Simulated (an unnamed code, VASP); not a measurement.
Li16H: VASP beside the unnamed code

```
Li H
1.0
     6.98000    0.00000    0.00000
     0.00000    6.98000    0.00000
     0.00000    0.00000    6.98000
Li H
16 1
Direct
  0.03017 0.00103 0.99874
  0.46985 0.00096 0.99853
  0.00928 0.50118 0.00766
  0.98612 0.00046 0.51908
  0.24965 0.22740 0.25353
  0.49065 0.50115 0.00761
  0.51404 0.00044 0.51914
  0.74960 0.23964 0.23907
  0.98798 0.50049 0.48513
  0.24972 0.77219 0.25457
  0.24984 0.26587 0.72831
  0.51176 0.50048 0.48504
  0.74964 0.76034 0.23960
  0.74986 0.25555 0.76754
  0.24985 0.73413 0.72867
  0.74989 0.74564 0.76805
  0.25039 0.99876 0.13280
```

Alike in both runs: functional PBE; k mesh 4 × 4 × 4; occupations fermi-dirac, width 0.05 eV; no spin polarisation.

The unnamed code relaxed the structure, and its values are those at the end. VASP's run is a single point on that final structure, the one shown.

|  | VASP | unnamed code |
| --- | --- | --- |
| version | VASP 6.6.1 | unnamed code |
| potentials or method | VASP PAW PBE potentials, release 64 (Li_sv, H) | scalar-relativistic, plane waves, PAW |
| plane-wave cutoff (eV) | 520 | 420 |
| valence electrons in the cell | 49 | 49 |

|  | VASP | unnamed code | unnamed code less VASP |
| --- | --- | --- | --- |
| rms of the force components (eV/Å) | 0.008 | 0.008 | -0.0006 |

Noted on VASP's run: the cutoff is under 1.25 times that of the potentials, so the pressure is a little rough.

Run times:

- unnamed code: 69 s of wall time on 2 threads of an Intel Xeon Platinum 8559C (Emerald Rapids), started by `dft run input.yaml --threads 2 --pin off --max-ram 5120MiB --backend cpu --events-out ev --progress --plain --runs-dir out`.

Each time is that of a single run on a host shared with other jobs, which can slow it. The unnamed code's time covers its whole relaxation, of 7 steps. The unnamed code was a development build. These times show the scale of the cost.
